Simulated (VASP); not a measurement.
# I (Fm-3m) in VASP: single point with PBE

Aim: the single point of I with PBE.

All numbers are computed with VASP 6.6.1; they aren't measurements. Logs are shortened: lines on timing, memory, paths and dates and some standing lists are left out, and cuts for length are marked.

### 1 The cell of the first run

Symmetry: Fm-3m, No. 225, cubic system. Conventional cell: a = 5.205 Å, b = 5.205 Å, c = 5.205 Å, α = 90.00°, β = 90.00°, γ = 90.00°. Within 4.8 Å of I (site symmetry m-3m) lie 12 I at 3.68 Å.

### 2 Single point, PBE

INCAR reads:

```
SYSTEM = I
PREC = Accurate
ENCUT = 500
EDIFF = 1E-6
ISMEAR = -1
SIGMA = 0.1
LREAL = .FALSE.
LASPH = .TRUE.
NELM = 120
ALGO = Normal
ISIF = 2
LWAVE = .FALSE.
LCHARG = .FALSE.
GGA = PE
NBANDS = 10
GGA_COMPAT = .FALSE.
```

KPOINTS reads:

```
regular mesh
0
G
  13 13 13
  0 0 0
```

POSCAR reads:

```
I
1.0
    0.0000000000      2.6024889162      2.6024889162
    2.6024889162      0.0000000000      2.6024889162
    2.6024889162      2.6024889162      0.0000000000
I
1
Direct
    0.0000000000      0.0000000000      0.0000000000
```

Potentials or basis: VASP PAW PBE potentials, release 64 (I).

The run is started by

```
cat potpaw_PBE.64/I/POTCAR > POTCAR
mpirun -np 1 vasp_std > vasp.out
```

OUTCAR:

```text
SYSTEM = I
   PREC = Accurate
   ENCUT = 500
   EDIFF = 1E-6
   ISMEAR = -1
   LREAL = .FALSE.
   LASPH = .TRUE.
   NELM = 120
   ISIF = 2
   GGA = PE

 ion  position               nearest neighbor table
   1  0.000  0.000  0.000-

  LATTYP: Found a face centered cubic cell.
 ALAT       =     5.2049778324

  Lattice vectors:

 A1 = (   0.0000000000,   2.6024889162,   2.6024889162)
 A2 = (   2.6024889162,   0.0000000000,   2.6024889162)
 A3 = (   2.6024889162,   2.6024889162,   0.0000000000)

Analysis of symmetry for initial positions (statically):
=====================================================================
 Subroutine PRICEL returns:
 Original cell was already a primitive cell.

 Routine SETGRP: Setting up the symmetry group for a
 face centered cubic supercell.

 Subroutine GETGRP returns: Found 48 space group operations
 (whereof 48 operations were pure point group operations)
 out of a pool of 48 trial point group operations.

The static configuration has the point symmetry O_h .

Analysis of symmetry for dynamics (positions and initial velocities):
=====================================================================
 Subroutine PRICEL returns:
 Original cell was already a primitive cell.

 Routine SETGRP: Setting up the symmetry group for a
 face centered cubic supercell.

 Subroutine GETGRP returns: Found 48 space group operations
 (whereof 48 operations were pure point group operations)
 out of a pool of 48 trial point group operations.

The dynamic configuration has the point symmetry O_h .

 Subroutine INISYM returns: Found 48 space group operations
 (whereof 48 operations are pure point group operations),
 and found     1 'primitive' translations

----------------------------------------------------------------------------------------

                                     Primitive cell

  volume of cell :      35.2530

  direct lattice vectors                    reciprocal lattice vectors
     0.000000000  2.602488916  2.602488916    -0.192123777  0.192123777  0.192123777
     2.602488916  0.000000000  2.602488916     0.192123777 -0.192123777  0.192123777
     2.602488916  2.602488916  0.000000000     0.192123777  0.192123777 -0.192123777

  length of vectors
     3.680475121  3.680475121  3.680475121     0.332768143  0.332768143  0.332768143

  position of ions in fractional coordinates (direct lattice)
     0.000000000  0.000000000  0.000000000

  ion indices of the primitive-cell ions
   primitive index   ion index
                 1           1

----------------------------------------------------------------------------------------

 KPOINTS: regular mesh

Automatic generation of k-mesh.
 Grid dimensions read from file:
 generate k-points for:   13   13   13

 Generating k-lattice:

  Cartesian coordinates                     Fractional coordinates (reciprocal lattice)
    -0.014778752  0.014778752  0.014778752     0.076923077  0.000000000  0.000000000
     0.014778752 -0.014778752  0.014778752     0.000000000  0.076923077  0.000000000
     0.014778752  0.014778752 -0.014778752     0.000000000  0.000000000  0.076923077

  Length of vectors
     0.025597549  0.025597549  0.025597549

  Shift w.r.t. Gamma in fractional coordinates (k-lattice)
     0.000000000  0.000000000  0.000000000

 Subroutine IBZKPT returns following result:
 ===========================================

 Found     84 irreducible k-points:

 Following reciprocal coordinates:
            Coordinates               Weight
  0.000000  0.000000  0.000000      1.000000
  0.076923  0.000000  0.000000      8.000000
  0.153846  0.000000  0.000000      8.000000
  0.230769  0.000000  0.000000      8.000000
  0.307692  0.000000  0.000000      8.000000
  0.384615  0.000000  0.000000      8.000000
[... 16 lines left out ...]
  0.384615  0.153846  0.000000     24.000000
  0.461538  0.153846  0.000000     24.000000
 [... further k-points ...]
   k-points           NKPTS =     84   k-points in BZ     NKDIM =     84   number of bands    NBANDS=     10
   number of dos      NEDOS =    301   number of ions     NIONS =      1
   total plane-waves  NPLWV =  21952
   dimension x,y,z NGX =    28 NGY =   28 NGZ =   28
   dimension x,y,z NGXF=    56 NGYF=   56 NGZF=   56
   ions per type =               1
   NGX,Y,Z   is equivalent  to a cutoff of  12.65, 12.65, 12.65 a.u.
   NGXF,Y,Z  is equivalent  to a cutoff of  25.30, 25.30, 25.30 a.u.
 SYSTEM =  I
   PREC   = accura    normal or accurate (medium, high low for compatibility)
   ISTART =      0    job   : 0-new  1-cont  2-samecut
   ICHARG =      2    charge: 1-file 2-atom 10-const
   ISPIN  =      1    spin polarized calculation?
   LNONCOLLINEAR =      F non collinear calculations
   LSORBIT =      F    spin-orbit coupling
   LASPH  =      T    aspherical Exc in radial PAW
   ENCUT  =  500.0 eV  36.75 Ry    6.06 a.u.   6.71  6.71  6.71*2*pi/ulx,y,z
   NELM   =    120;   NELMIN=  2; NELMDL= -5     # of ELM steps
   EDIFF  = 0.1E-05   stopping-criterion for ELM
   LREAL  =      F    real-space projection
   EDIFFG = 0.1E-04   stopping-criterion for IOM
   NSW    =      0    number of steps for IOM
   IBRION =     -1    ionic relax: 0-MD 1-quasi-New 2-CG
   NFREE  =      0    steps in history (QN), initial steepest desc. (CG)
   ISIF   =      2    stress and relaxation
   ISYM   =      2    0-nonsym 1-usesym 2-fastsym
   POTIM  = 0.5000    time-step for ionic-motion
   TEBEG  =    0.0;   TEEND  =   0.0 temperature during run
   PSTRESS=    0.0 pullay stress
   NELECT =       7.0000    total number of electrons
   NUPDOWN=      -1.0000    fix difference up-down
   EMIN   =  10.00;   EMAX   =-10.00  energy-range for DOS
   EFERMI =   0.00;   METHOD = LEGACY
   ISMEAR =    -1;   SIGMA  =   0.10  broadening in eV -4-tet -1-fermi 0-gaus
   EFERMI_NEDOS =   21; number of points for ismear=-14 and -15
   IALGO  =     38    algorithm
   IMIX   =      4    mixing-type and parameters
     AMIX     =   0.40;   BMIX     =  1.00
     AMIX_MAG =   1.60;   BMIX_MAG =  1.00
  volume/ion in A,a.u.               =      35.25       237.90
  Fermi-wavevector in a.u.,A,eV,Ry     =   0.955085  1.804849 12.411059  0.912187
  Thomas-Fermi vector in A             =   2.083890
   LORBIT       =      0    0 simple, 1 ext, 2 COOP (PROOUT), +10 PAW based schemes
   GGA     = PE    functional components
   LHFCALC =     F    Hartree Fock is set to
   AEXX    =    0.0000 exact exchange contribution
   IVDW    =     0    specifies the selected vdW correction
   LEPSILON=     F    determine dielectric tensor
   LRPA    =     F    only Hartree local field effects (RPA)
 non-spin polarized calculation
  energy-cutoff  :      500.00
  volume of cell :       35.25
 maximum number of plane-waves:       911
   NGX = 13   NGY = 13   NGZ = 13

 number of electron       6.9999999 magnetization

 Free energy of the ion-electron system (eV)
  ---------------------------------------------------
  ext. energy  EPLUGINS =         0.00000000
  ---------------------------------------------------
  free energy    TOTEN  =        -1.06434297 eV

  energy without entropy =       -1.01236125  energy(sigma->0) =       -1.03835211

 E-fermi :   4.3952     XC(G=0):  -9.0839

 val. band max:        4.3703277496   @ k =   0.3077   0.1538   0.0000
 cond. band min:       4.4030067836   @ k =   0.4615   0.0769   0.0000
 fundamental gap:      0.0326790339
 Fermi energy:         4.3951597324

 k-point     1 :       0.0000    0.0000    0.0000
  band No.  band energies     occupation
      1      -8.9762      2.00000
      2       5.3750      0.00011
      3       5.3750      0.00011
      4       5.3750      0.00011
      5      11.5344      0.00000
      6      14.0457      0.00000
      7      14.0457      0.00000
      8      14.0457      0.00000
      9      16.1939      0.00000
     10      17.7623      0.00000

 k-point     2 :       0.0769    0.0000    0.0000
  band No.  band energies     occupation
      1      -8.9139      2.00000
      2       4.9011      0.01261
      3       5.3268      0.00018
      4       5.3268      0.00018
      5      11.8875      0.00000
      6      13.7079      0.00000
      7      14.1716      0.00000
      8      14.1716      0.00000
      9      16.9252      0.00000
     10      17.2435      0.00000

 k-point     3 :       0.1538    0.0000    0.0000
  band No.  band energies     occupation
      1      -8.7333      2.00000
      2       3.8098      1.99428
      3       5.1989      0.00065
      4       5.1989      0.00065
      5      12.1265      0.00000
      6      13.8910      0.00000
      7      14.4238      0.00000
      8      14.4238      0.00000
      9      16.6305      0.00000
     10      16.6305      0.00000

 k-point     4 :       0.2308    0.0000    0.0000
  band No.  band energies     occupation
      1      -8.4551      2.00000
      2       2.5525      2.00000
      3       5.0314      0.00344
      4       5.0314      0.00344
      5      11.7423      0.00000
      6      14.3962      0.00000
      7      14.3962      0.00000
      8      15.0597      0.00000
      9      16.7213      0.00000
     10      16.7213      0.00000
[... 222 lines left out ...]
 k-point    22 :       0.3077    0.1538    0.0000
  band No.  band energies     occupation
      1      -8.1566      2.00000
      2       2.1168      2.00000
      3       4.3514      1.21551
      4       4.3703      1.12353
      5      11.7383      0.00000
      6      12.8956      0.00000
      7      14.3965      0.00000
      8      15.5113      0.00000
      9      17.8817      0.00000
     10      18.7134      0.00000

 k-point    23 :       0.3846    0.1538    0.0000
  band No.  band energies     occupation
      1      -7.8384      2.00000
      2       1.1719      2.00000
      3       4.0362      1.94626
      4       4.2672      1.56480
      5      11.5139      0.00000
      6      13.0377      0.00000
      7      14.7787      0.00000
      8      15.1085      0.00000
      9      18.4027      0.00000
     10      19.6068      0.00000

 k-point    24 :       0.4615    0.1538    0.0000
  band No.  band energies     occupation
      1      -7.5683      2.00000
      2       0.4825      2.00000
      3       3.7349      1.99729
      4       4.2601      1.58834
      5      11.4235      0.00000
      6      12.9518      0.00000
      7      14.6985      0.00000
      8      15.8199      0.00000
      9      18.1426      0.00000
     10      20.7719      0.00000

 [... further k-points ...]
[... 5 lines left out ...]
  --------------------------------------------------------------------------------------
  -------------------------------------------------------------------------------------
  Total        0.0003206      0.0003206      0.0003206     -0.0000000      0.0000000      0.0000000
  in kB        0.0145693      0.0145693      0.0145693     -0.0000000      0.0000000      0.0000000
  external PRESSURE =       0.0145693 kB  Pullay stress =       0.0000000 kB

 VOLUME and BASIS-vectors are now :
 -----------------------------------------------------------------------------
  energy-cutoff  :      500.00
  volume of cell :       35.25
      direct lattice vectors                 reciprocal lattice vectors
     0.000000000  2.602488916  2.602488916    -0.192123777  0.192123777  0.192123777
     2.602488916  0.000000000  2.602488916     0.192123777 -0.192123777  0.192123777
     2.602488916  2.602488916  0.000000000     0.192123777  0.192123777 -0.192123777

 POSITION                                       TOTAL-FORCE (eV/Angst)
 -----------------------------------------------------------------------------------
      0.00000      0.00000      0.00000         0.000000      0.000000      0.000000
 -----------------------------------------------------------------------------------
    total drift:                                0.000000      0.000000      0.000000

  FREE ENERGIE OF THE ION-ELECTRON SYSTEM (eV)
  ---------------------------------------------------
  free  energy   TOTEN  =        -1.0643429730 eV

  energy  without entropy=       -1.0123612500  energy(sigma->0) =       -1.03835211
```

Run time: 20 s. Hardware: 1 thread of Intel Xeon (Emerald Rapids), shared host; peak memory 0.17 GiB.

What came out:

* Free energy: -1.0643 eV
* Pressure: 0.0 GPa
* Band gap on the k mesh: zero (an odd number of electrons rules out a gap without spin polarisation)

Levels at points of the mesh, in eV from the Fermi level:
```
           k point  band 2  band 3  band 4  band 5  band 6  band 7
(0.00, 0.00, 0.00)    0.98    0.98    0.98    7.14    9.65    9.65
```

Caveat: spin-orbit coupling is left out, which moves the levels of the heavy elements; an odd number of electrons without spin polarisation forces a metal; a magnetic or distorted state may lie lower.

The gap in the log of VASP goes by the Fermi energy; the results here count the filled bands.